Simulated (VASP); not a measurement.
# SiO2 (R32) in VASP: notebook

The runs below take SiO2 through single point, with PBE, r2SCAN+rVV10, r2SCAN.

Program: VASP 6.6.1. These are calculated values, not measurements. Logs are shortened: lines on timing, memory, paths and dates and some standing lists are left out, and cuts for length are marked.

**1. The cell of the first run**

It takes space group R32 (No. 155, trigonal). Conventional cell: a = 8.040 Å, b = 8.040 Å, c = 7.896 Å, α = 90.00°, β = 90.00°, γ = 120.00°. Within 2.2 Å of Si (site symmetry 2) lie 4 O at 1.62 to 1.64 Å. Within 2.2 Å of O (site symmetry 2) lie 2 Si at 1.64 Å. Within 2.2 Å of O (site symmetry 2) lie 2 Si at 1.62 Å.

**2. Single point, PBE**

INCAR

```
SYSTEM = SiO2
  PREC = Accurate
  ENCUT = 600
  EDIFF = 1E-6
  ISMEAR = 0
  SIGMA = 0.02
  LREAL = .FALSE.
  LASPH = .TRUE.
  NELM = 120
  ALGO = Normal
  ISIF = 2
  LWAVE = .FALSE.
  LCHARG = .TRUE.
  GGA = PE
  LELF = .TRUE.
  LVHAR = .TRUE.
  NBANDS = 34
  GGA_COMPAT = .FALSE.
```

KPOINTS

```
regular mesh
0
G
  6 6 6
  0 0 0
```

POSCAR

```
SiO2
1.0
    4.0201094579      2.3210112777      2.6318477247
   -4.0201094579      2.3210112777      2.6318477247
    0.0000000000     -4.6420225554      2.6318477247
Si O
3 6
Direct
    0.7146798070      0.2853201930      0.5000000000
    0.5000000000      0.7146798070      0.2853201930
    0.2853201930      0.5000000000      0.7146798070
    0.3093564474      0.6906435526      0.5000000000
    0.5000000000      0.3093564474      0.6906435526
    0.6906435526      0.5000000000      0.3093564474
    0.0000000000      0.3340280195      0.6659719805
    0.6659719805      0.0000000000      0.3340280195
    0.3340280195      0.6659719805      0.0000000000
```

Potentials or basis: VASP PAW PBE potentials, release 64 (Si, O).

Command:

```console
$ cat potpaw_PBE.64/Si/POTCAR potpaw_PBE.64/O/POTCAR > POTCAR
$ mpirun -np 1 vasp_std > vasp.out
```

OUTCAR:

```text
SYSTEM = SiO2
   PREC = Accurate
   ENCUT = 600
   EDIFF = 1E-6
   ISMEAR = 0
   LREAL = .FALSE.
   LASPH = .TRUE.
   NELM = 120
   ISIF = 2
   GGA = PE

 ion  position               nearest neighbor table
   1  0.715  0.285  0.500-   7 1.62   8 1.62   5 1.64   6 1.64   2 2.99   3 2.99   3 3.11   2 3.11

   2  0.500  0.715  0.285-   8 1.62   9 1.62   6 1.64   4 1.64   1 2.99   3 2.99   1 3.11   3 3.11

   3  0.285  0.500  0.715-   7 1.62   9 1.62   5 1.64   4 1.64   1 2.99   2 2.99   1 3.11   2 3.11

   4  0.309  0.691  0.500-   2 1.64   3 1.64
   5  0.500  0.309  0.691-   3 1.64   1 1.64
   6  0.691  0.500  0.309-   2 1.64   1 1.64
   7  0.000  0.334  0.666-   1 1.62   3 1.62
   8  0.666  0.000  0.334-   1 1.62   2 1.62
   9  0.334  0.666  0.000-   2 1.62   3 1.62

  LATTYP: Found a trigonal (rhomboedric) cell.
 ALAT       =     5.3361967590
 COS(alpha) =    -0.1351208013

  Lattice vectors:

 A1 = (   4.0201094579,   2.3210112777,   2.6318477247)
 A2 = (  -4.0201094579,   2.3210112777,   2.6318477247)
 A3 = (   0.0000000000,  -4.6420225554,   2.6318477247)

Analysis of symmetry for initial positions (statically):
=====================================================================
 Subroutine PRICEL returns:
 Original cell was already a primitive cell.

 Routine SETGRP: Setting up the symmetry group for a
 trigonal (rhombohedral) supercell.

 Subroutine GETGRP returns: Found  6 space group operations
 (whereof  6 operations were pure point group operations)
 out of a pool of 12 trial point group operations.

The static configuration has the point symmetry D_3 .

Analysis of symmetry for dynamics (positions and initial velocities):
=====================================================================
 Subroutine PRICEL returns:
 Original cell was already a primitive cell.

 Routine SETGRP: Setting up the symmetry group for a
 trigonal (rhombohedral) supercell.

 Subroutine GETGRP returns: Found  6 space group operations
 (whereof  6 operations were pure point group operations)
 out of a pool of 12 trial point group operations.

The dynamic configuration has the point symmetry D_3 .

 Subroutine INISYM returns: Found  6 space group operations
 (whereof  6 operations are pure point group operations),
 and found     1 'primitive' translations

----------------------------------------------------------------------------------------

                                     Primitive cell

  volume of cell :     147.3422

  direct lattice vectors                    reciprocal lattice vectors
     4.020109458  2.321011278  2.631847725     0.124374723  0.071807780  0.126653731
    -4.020109458  2.321011278  2.631847725    -0.124374723  0.071807780  0.126653731
     0.000000000 -4.642022555  2.631847725     0.000000000 -0.143615560  0.126653731

  length of vectors
     5.336196759  5.336196759  5.336196759     0.191485238  0.191485238  0.191485238

  position of ions in fractional coordinates (direct lattice)
     0.714679807  0.285320193  0.500000000
     0.500000000  0.714679807  0.285320193
     0.285320193  0.500000000  0.714679807
     0.309356447  0.690643553  0.500000000
     0.500000000  0.309356447  0.690643553
     0.690643553  0.500000000  0.309356447
     0.000000000  0.334028020  0.665971980
     0.665971980  0.000000000  0.334028020
     0.334028020  0.665971980  0.000000000

  ion indices of the primitive-cell ions
   primitive index   ion index
                 1           1
                 2           2
                 3           3
                 4           4
                 5           5
                 6           6
                 7           7
                 8           8
                 9           9

----------------------------------------------------------------------------------------

 KPOINTS: regular mesh

Automatic generation of k-mesh.
 Grid dimensions read from file:
 generate k-points for:    6    6    6

 Generating k-lattice:

  Cartesian coordinates                     Fractional coordinates (reciprocal lattice)
     0.020729120  0.011967963  0.021108955     0.166666667  0.000000000  0.000000000
    -0.020729120  0.011967963  0.021108955     0.000000000  0.166666667  0.000000000
     0.000000000 -0.023935927  0.021108955     0.000000000  0.000000000  0.166666667

  Length of vectors
     0.031914206  0.031914206  0.031914206

  Shift w.r.t. Gamma in fractional coordinates (k-lattice)
     0.000000000  0.000000000  0.000000000

 Subroutine IBZKPT returns following result:
 ===========================================

 Found     32 irreducible k-points:

 Following reciprocal coordinates:
            Coordinates               Weight
  0.000000  0.000000  0.000000      1.000000
  0.166667 -0.000000 -0.000000      6.000000
  0.333333  0.000000 -0.000000      6.000000
  0.500000  0.000000 -0.000000      3.000000
  0.166667  0.166667 -0.000000      6.000000
  0.333333  0.166667 -0.000000     12.000000
[... 29 lines left out ...]
   ISYM   =      2    0-nonsym 1-usesym 2-fastsym
   POTIM  = 0.5000    time-step for ionic-motion
   TEBEG  =    0.0;   TEEND  =   0.0 temperature during run
   PSTRESS=    0.0 pullay stress
   NELECT =      48.0000    total number of electrons
   NUPDOWN=      -1.0000    fix difference up-down
   EMIN   =  10.00;   EMAX   =-10.00  energy-range for DOS
   EFERMI =   0.00;   METHOD = LEGACY
   ISMEAR =     0;   SIGMA  =   0.02  broadening in eV -4-tet -1-fermi 0-gaus
   EFERMI_NEDOS =   21; number of points for ismear=-14 and -15
   IALGO  =     38    algorithm
   IMIX   =      4    mixing-type and parameters
     AMIX     =   0.40;   BMIX     =  1.00
     AMIX_MAG =   1.60;   BMIX_MAG =  1.00
  volume/ion in A,a.u.               =      16.37       110.48
  Fermi-wavevector in a.u.,A,eV,Ry     =   1.126452  2.128686 17.264366  1.268895
  Thomas-Fermi vector in A             =   2.263134
   LORBIT       =      0    0 simple, 1 ext, 2 COOP (PROOUT), +10 PAW based schemes
   GGA     = PE    functional components
   LHFCALC =     F    Hartree Fock is set to
   AEXX    =    0.0000 exact exchange contribution
   IVDW    =     0    specifies the selected vdW correction
   LEPSILON=     F    determine dielectric tensor
   LRPA    =     F    only Hartree local field effects (RPA)
 non-spin polarized calculation
 Gauss-broadening in eV      SIGMA  =   0.02
  energy-cutoff  :      600.00
  volume of cell :      147.34
 maximum number of plane-waves:      4932
 NGX is ok and might be reduce to    48
   NGX = 21   NGY = 21   NGZ = 21

 number of electron      48.0000014 magnetization

 Free energy of the ion-electron system (eV)
  ---------------------------------------------------
  ext. energy  EPLUGINS =         0.00000000
  ---------------------------------------------------
  free energy    TOTEN  =       -70.99365509 eV

  energy without entropy =      -70.99365509  energy(sigma->0) =      -70.99365509

 E-fermi :  -0.8439     XC(G=0):  -7.7175

 val. band max:       -0.9778347091   @ k =   0.0000   0.0000   0.0000
 cond. band min:       4.5919405034   @ k =   0.0000   0.0000   0.0000
 fundamental gap:      5.5697752125
 Fermi energy:        -0.8439307044

 k-point     1 :       0.0000    0.0000    0.0000
  band No.  band energies     occupation
      1     -20.2056      2.00000
      2     -18.6838      2.00000
      3     -18.6838      2.00000
      4     -18.2867      2.00000
      5     -18.1471      2.00000
      6     -18.1471      2.00000
[... 26 lines left out ...]
     33      10.0733      0.00000
     34      10.0824      0.00000

 k-point     2 :       0.1667   -0.0000   -0.0000
  band No.  band energies     occupation
      1     -20.1599      2.00000
      2     -18.9086      2.00000
      3     -18.5376      2.00000
      4     -18.2708      2.00000
      5     -18.1749      2.00000
      6     -18.1152      2.00000
[... 26 lines left out ...]
     33      10.0140      0.00000
     34      10.1605      0.00000
[... 775 lines left out ...]
     33      10.6695      0.00000
     34      10.8755      0.00000

 k-point    24 :      -0.3333    0.5000    0.1667
  band No.  band energies     occupation
      1     -19.7887      2.00000
      2     -19.2949      2.00000
      3     -18.7661      2.00000
      4     -18.2073      2.00000
      5     -18.1213      2.00000
      6     -18.1075      2.00000
[... 26 lines left out ...]
     33      10.6212      0.00000
     34      10.7124      0.00000

 [... further k-points ...]

------------------------ aborting loop because EDIFF is reached ----------------------------------------

  FORCE on cell =-STRESS in cart. coord.  units (eV):
  Direction    XX          YY          ZZ          XY          YZ          ZX
  --------------------------------------------------------------------------------------
  -------------------------------------------------------------------------------------
  Total       -0.0482766     -0.0482766     -0.0951578     -0.0000000      0.0000000      0.0000000
  in kB       -0.5249524     -0.5249524     -1.0347321     -0.0000000      0.0000000      0.0000000
  external PRESSURE =      -0.6948789 kB  Pullay stress =       0.0000000 kB

 VOLUME and BASIS-vectors are now :
 -----------------------------------------------------------------------------
  energy-cutoff  :      600.00
  volume of cell :      147.34
      direct lattice vectors                 reciprocal lattice vectors
     4.020109458  2.321011278  2.631847725     0.124374723  0.071807780  0.126653731
    -4.020109458  2.321011278  2.631847725    -0.124374723  0.071807780  0.126653731
     0.000000000 -4.642022555  2.631847725     0.000000000 -0.143615560  0.126653731

 POSITION                                       TOTAL-FORCE (eV/Angst)
 -----------------------------------------------------------------------------------
      1.72607      0.00000      3.94777         0.064090      0.000000     -0.000000
     -0.86304      1.49482      3.94777        -0.032045      0.055504      0.000000
     -0.86304     -1.49482      3.94777        -0.032045     -0.055504      0.000000
     -1.53282      0.00000      3.94777         0.004401      0.000000      0.000000
      0.76641     -1.32746      3.94777        -0.002200      0.003811      0.000000
      0.76641      1.32746      3.94777        -0.002200     -0.003811      0.000000
     -1.34283     -2.31617      2.63185        -0.007531      0.013043      0.000000
      2.67728     -0.00484      2.63185        -0.007531     -0.013043      0.000000
     -1.33445      2.32101      2.63185         0.015061      0.000000      0.000000
 -----------------------------------------------------------------------------------
    total drift:                               -0.000000      0.000000     -0.000000

  FREE ENERGIE OF THE ION-ELECTRON SYSTEM (eV)
  ---------------------------------------------------
  free  energy   TOTEN  =       -70.9936550913 eV

  energy  without entropy=      -70.9936550913  energy(sigma->0) =      -70.99365509
```

Run time: 7.9 min. Hardware: 1 thread of Oxide Virtual Turin-like, shared host; peak memory 0.36 GiB.

What came out:

```
Free energy            : -70.9937 eV
Pressure               : -0.1 GPa
Largest force          : 0.064 eV/Å
Band gap on the k mesh : 5.57 eV
```

Forces on the atoms (eV/Å):
```
Si   0.064  0.000  0.000
Si  -0.032  0.056  0.000
Si  -0.032 -0.056  0.000
O    0.004  0.000  0.000
O   -0.002  0.004  0.000
O   -0.002 -0.004  0.000
O   -0.008  0.013  0.000
O   -0.008 -0.013  0.000
O    0.015  0.000  0.000
```

A k mesh can miss the band edges.

**3. Single point, PBE**

INCAR

```
PREC = Accurate
ENCUT = 600
EDIFF = 1E-6
ISMEAR = 0
SIGMA = 0.02
LREAL = F
LASPH = T
NELM = 120
ALGO = Normal
ISIF = 2
LWAVE = F
LCHARG = T
GGA = PE
LELF = T
LVHAR = T
NBANDS = 34
GGA_COMPAT = F
```

KPOINTS

```
Automatic mesh
0
Gamma
  6 6 6
```

POSCAR is that of step 2.

Potentials or basis: VASP PAW PBE potentials, release 64 (Si, O).

Command:

```console
$ cat potpaw_PBE.64/Si/POTCAR potpaw_PBE.64/O/POTCAR > POTCAR
$ mpirun -np 1 vasp_std > vasp.out
```

It took 5.5 min on 1 thread of Oxide Virtual Turin-like, shared host; peak memory 0.36 GiB.

It converged, with:

* Free energy: -70.9937 eV
* Pressure: -0.1 GPa
* Largest force: 0.064 eV/Å
* Band gap on the k mesh: 5.57 eV

Forces in eV/Å, atoms in the order of the input:
```
Si   0.064  0.000  0.000
Si  -0.032  0.056  0.000
Si  -0.032 -0.056  0.000
O    0.004  0.000  0.000
O   -0.002  0.004  0.000
O   -0.002 -0.004  0.000
O   -0.008  0.013  0.000
O   -0.008 -0.013  0.000
O    0.015  0.000  0.000
```

Levels at points of the mesh, in eV from the valence-band top:
| k point | band 22 | band 23 | band 24 | band 25 | band 26 | band 27 |
| --- | --- | --- | --- | --- | --- | --- |
| (0.00, 0.00, 0.00) | -0.35 | -0.35 | 0.00 | 5.57 | 9.07 | 9.21 |
| (0.50, 0.00, 0.00) | -0.78 | -0.28 | -0.05 | 7.15 | 7.73 | 8.70 |
| (0.50, 0.50, 0.00) | -0.78 | -0.44 | -0.15 | 7.84 | 8.41 | 8.81 |
| (0.50, 0.50, 0.50) | -0.96 | -0.77 | -0.77 | 8.69 | 9.09 | 9.25 |

A k mesh can miss the band edges.

**4. Single point, r2SCAN+rVV10**

This run uses another cell than the first one, of 15.78 Å³/atom.

POSCAR

```
SiO2
1.0
    3.9568313092      2.2844776215      2.6182506283
   -3.9568313092      2.2844776215      2.6182506283
    0.0000000000     -4.5689552430      2.6182506283
Si O
3 6
Direct
    0.7161362619      0.2838637381      0.5000000000
    0.5000000000      0.7161362619      0.2838637381
    0.2838637381      0.5000000000      0.7161362619
    0.3082713919      0.6917286081      0.5000000000
    0.5000000000      0.3082713919      0.6917286081
    0.6917286081      0.5000000000      0.3082713919
    0.0000000000      0.3319525902      0.6680474098
    0.6680474098      0.0000000000      0.3319525902
    0.3319525902      0.6680474098      0.0000000000
```

INCAR.step1

```
SYSTEM = SiO2
PREC = Accurate
ENCUT = 660
ISMEAR = 0
SIGMA = 0.02
LREAL = .FALSE.
LASPH = .TRUE.
NELM = 120
NBANDS = 34
GGA = PE
ALGO = Normal
EDIFF = 1E-5
LWAVE = .TRUE.
LCHARG = .FALSE.
GGA_COMPAT = .FALSE.
```

INCAR.step2

```
SYSTEM = SiO2
PREC = Accurate
ENCUT = 660
EDIFF = 1E-6
ISMEAR = 0
SIGMA = 0.02
LREAL = .FALSE.
LASPH = .TRUE.
NELM = 120
ALGO = Normal
ISIF = 2
LWAVE = .FALSE.
LCHARG = .FALSE.
METAGGA = R2SCAN
LMIXTAU = .TRUE.
LUSE_VDW = .TRUE.
IVDW_NL = 2
BPARAM = 11.95
CPARAM = 0.0093
NBANDS = 34
ISTART = 1
GGA_COMPAT = .FALSE.
```

KPOINTS

```
Automatic mesh
0
G
  6 6 6
  0 0 0
```

Command:

```console
$ cat potpaw_PBE.64/Si/POTCAR potpaw_PBE.64/O/POTCAR > POTCAR
$ cp INCAR.step1 INCAR
$ mpirun -np 1 vasp_std > vasp.out
$ cp INCAR.step2 INCAR
$ mpirun -np 1 vasp_std > vasp.out
```

Run time: 25 min. Hardware: 1 thread of Oxide Virtual Turin-like, shared host; peak memory 0.8 GiB.

Results (log left out):

| Item | Value |
| --- | --- |
| Free energy | -87.4670 eV |
| Pressure | 0.0 GPa |
| Largest force | 0.081 eV/Å |
| Band gap on the k mesh | 6.21 eV |

Forces on the atoms (eV/Å):
```
Si   0.081  0.000  0.000
Si  -0.040  0.070  0.000
Si  -0.040 -0.070  0.000
O    0.001  0.000  0.000
O    0.000  0.001  0.000
O    0.000 -0.001  0.000
O   -0.008  0.014  0.000
O   -0.008 -0.014  0.000
O    0.016  0.000  0.000
```

Levels at points of the mesh, in eV from the valence-band top:
```tsv
k point	band 22	band 23	band 24	band 25	band 26	band 27
(0.00, 0.00, 0.00)	-0.36	-0.36	0.00	6.21	9.68	10.30
(0.50, 0.00, 0.00)	-0.82	-0.29	-0.05	7.92	8.25	9.75
(0.50, 0.50, 0.00)	-0.83	-0.47	-0.16	8.50	9.37	9.39
(0.50, 0.50, 0.50)	-1.03	-0.80	-0.80	9.08	9.60	10.42
```

Caveat: the PAW data sets were made with another functional, which shifts forces and pressure a little. A k mesh can miss the band edges.

**5. Single point, r2SCAN**

This run uses another cell than the first one, of 15.93 Å³/atom.

POSCAR

```
SiO2
1.0
    3.9780141681      2.2967075508      2.6161191026
   -3.9780141681      2.2967075508      2.6161191026
    0.0000000000     -4.5934151016      2.6161191026
Si O
3 6
Direct
    0.7153517824      0.2846482176      0.5000000000
    0.5000000000      0.7153517824      0.2846482176
    0.2846482176      0.5000000000      0.7153517824
    0.3095541187      0.6904458813      0.5000000000
    0.5000000000      0.3095541187      0.6904458813
    0.6904458813      0.5000000000      0.3095541187
    0.0000000000      0.3338310140      0.6661689860
    0.6661689860      0.0000000000      0.3338310140
    0.3338310140      0.6661689860      0.0000000000
```

INCAR.step1

```
  PREC = Accurate
  ENCUT = 660
  ISMEAR = 0
  SIGMA = 0.02
  LREAL = F
  LASPH = T
  NELM = 120
  NBANDS = 34
  GGA = PE
  ALGO = Normal
  EDIFF = 1E-5
  LWAVE = T
  LCHARG = F
  GGA_COMPAT = F
```

INCAR.step2

```
  PREC = Accurate
  ENCUT = 660
  EDIFF = 1E-6
  ISMEAR = 0
  SIGMA = 0.02
  LREAL = F
  LASPH = T
  NELM = 120
  ALGO = Normal
  ISIF = 2
  LWAVE = F
  LCHARG = F
  METAGGA = R2SCAN
  LMIXTAU = T
  NBANDS = 34
  ISTART = 1
  GGA_COMPAT = F
```

KPOINTS

```
Automatic mesh
0
Gamma
  6 6 6
```

Command:

```console
$ cat potpaw_PBE.64/Si/POTCAR potpaw_PBE.64/O/POTCAR > POTCAR
$ cp INCAR.step1 INCAR
$ mpirun -np 1 vasp_std > vasp.out
$ cp INCAR.step2 INCAR
$ mpirun -np 1 vasp_std > vasp.out
```

Run time: 22 min. Hardware: 1 thread of Oxide Virtual Turin-like, shared host; peak memory 0.42 GiB.

Results (log left out):

```
Free energy            : -89.1137 eV
Pressure               : -0.1 GPa
Largest force          : 0.085 eV/Å
Band gap on the k mesh : 6.36 eV (least direct gap 6.37 eV)
```

Forces in eV/Å, atoms in the order of the input:
```
Si   0.085  0.000  0.000
Si  -0.042  0.073  0.000
Si  -0.042 -0.073  0.000
O    0.005  0.000  0.000
O   -0.003  0.005  0.000
O   -0.003 -0.005  0.000
O   -0.011  0.019  0.000
O   -0.011 -0.019  0.000
O    0.022  0.000  0.000
```

Levels at points of the mesh, in eV from the valence-band top:
| k point | band 20 | band 21 | band 22 | band 23 | band 24 | band 25 | band 26 | band 27 | band 28 | band 29 |
| --- | --- | --- | --- | --- | --- | --- | --- | --- | --- | --- |
| (0.00, 0.00, 0.00) | -0.85 | -0.85 | -0.36 | -0.36 | -0.01 | 6.36 | 9.90 | 10.31 | 10.50 | 10.50 |
| (0.50, 0.00, 0.00) | -1.08 | -0.88 | -0.80 | -0.29 | -0.04 | 8.03 | 8.45 | 9.81 | 10.55 | 11.40 |
| (0.50, 0.50, 0.00) | -1.05 | -0.98 | -0.82 | -0.45 | -0.16 | 8.68 | 9.44 | 9.55 | 10.03 | 10.68 |
| (0.50, 0.50, 0.50) | -1.00 | -1.00 | -1.00 | -0.79 | -0.79 | 9.31 | 9.78 | 10.44 | 10.44 | 11.04 |

Caveat: the PAW data sets were made with another functional, which shifts forces and pressure a little. A k mesh can miss the band edges.

**6. Summary**

```csv
level,cell,cutoff (eV),gap on the mesh (eV),pressure (GPa),largest force (eV/Å)
PBE,"a = 5.336 Å, angles 97.8°, 9 atoms, atomic positions A",600,5.57,-0.1,0.06
r2SCAN+rVV10,"a = 5.266 Å, angles 97.4°, 9 atoms, atomic positions B",660,6.21,0.0,0.08
r2SCAN,"a = 5.286 Å, angles 97.6°, 9 atoms, atomic positions C",660,6.36,-0.1,0.08
```

Alike in all rows: task single point; potentials or basis VASP PAW PBE potentials, release 64 (Si, O); no spin polarisation; k mesh 6 × 6 × 6; smearing gaussian 0.02 eV.

Caveats: the PAW data sets were made with another functional, which shifts forces and pressure a little (at least some runs).

Total energies depend on the potentials used, so only differences within one code and one set of settings carry meaning.
